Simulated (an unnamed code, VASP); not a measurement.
## KCl: VASP beside the unnamed code

File INCAR:

```
SYSTEM = KCl
PREC = Accurate
ENCUT = 520
EDIFF = 1E-6
ISMEAR = 0
SIGMA = 0.05
LREAL = .FALSE.
LASPH = .TRUE.
NELM = 80
ALGO = Normal
ISIF = 2
LWAVE = .FALSE.
LCHARG = .FALSE.
GGA = PE
NBANDS = 24
```

KPOINTS

```
Automatic mesh
0
G
  6 6 6
  0 0 0
```

The input POSCAR:

```
KCl
1.0
    0.0000000000     -3.1897839381     -3.1897839381
   -3.1897839381      0.0000000000     -3.1897839381
    3.1897839381      3.1897839381     -6.3795678762
K Cl
2 2
Direct
   -0.0049162179      0.0316040779     -0.0088116815
    0.5577863070      0.4507725590      0.4911883185
    0.7208444202      0.7597185266      0.7597185266
    0.2208444202      0.2597185266      0.2597185266
```

Input for the unnamed code:

```yaml
crystal:
  lattice:
    - [0.0, -3.1897839381, -3.1897839381]
    - [-3.1897839381, 0.0, -3.1897839381]
    - [3.1897839381, 3.1897839381, -6.3795678762]
  atoms:
    - { symbol: K, position: [-0.0049162179, 0.0316040779, -0.0088116815] }
    - { symbol: K, position: [0.557786307, 0.450772559, 0.4911883185] }
    - { symbol: Cl, position: [0.7208444202, 0.7597185266, 0.7597185266] }
    - { symbol: Cl, position: [0.2208444202, 0.2597185266, 0.2597185266] }
basis:
  ecutwfc: 420
kpoints:
  mp_grid: { grid: [6, 6, 6] }
hamiltonian:
  xc: pbe
  pseudopotentials: { kind: paw }
scf:
  occupations: { method: gaussian, width: 0.05 }
output:
  forces: true
  stress: true
  eigenvalues: true
```

Change from the starting cell: mode 4 frozen in at -0.166 Å and mode 9 at -0.124 Å (largest displacements).

Alike in both runs: task single point; functional PBE; k mesh 6 × 6 × 6; occupations gaussian, width 0.05 eV; no spin polarisation.

|  | VASP | unnamed code |
| --- | --- | --- |
| version | VASP 6.6.1 | unnamed code |
| potentials or method | VASP PAW PBE potentials, release 64 (K_sv, Cl) | scalar-relativistic, plane waves, PAW |
| plane-wave cutoff (eV) | 520 | 420 |
| valence electrons in the cell | 32 | 32 |

The unnamed code gave:

- gap on the k mesh at the Fermi level (eV): 5.07
- least direct gap on the mesh (eV): 5.07
- pressure (GPa): 0.5
- traceless stress, the component that is largest in VASP (GPa): 0.87
- rms of the force components (eV/Å): 0.224

**Question.** Which values does VASP return?

**Answer.** gap on the k mesh at the Fermi level (eV): 5.06; least direct gap on the mesh (eV): 5.06; pressure (GPa): 0.6; traceless stress, the component that is largest in VASP (GPa): 0.89; rms of the force components (eV/Å): 0.228.

Atom by atom the forces differ by 0.004 eV/Å (rms over components).

Time and hardware:

- unnamed code: 43 s of wall time on 1 thread of an Arm Neoverse N1, started by `dft run input.yaml --threads 1 --pin off --max-ram 2048MiB --backend cpu --events-out ev --progress --plain --runs-dir out`.

Each time is that of a single run on a host shared with other jobs, which can slow it. A run may also have computed things that aren't shown. The unnamed code was a development build. These times show the scale of the cost.
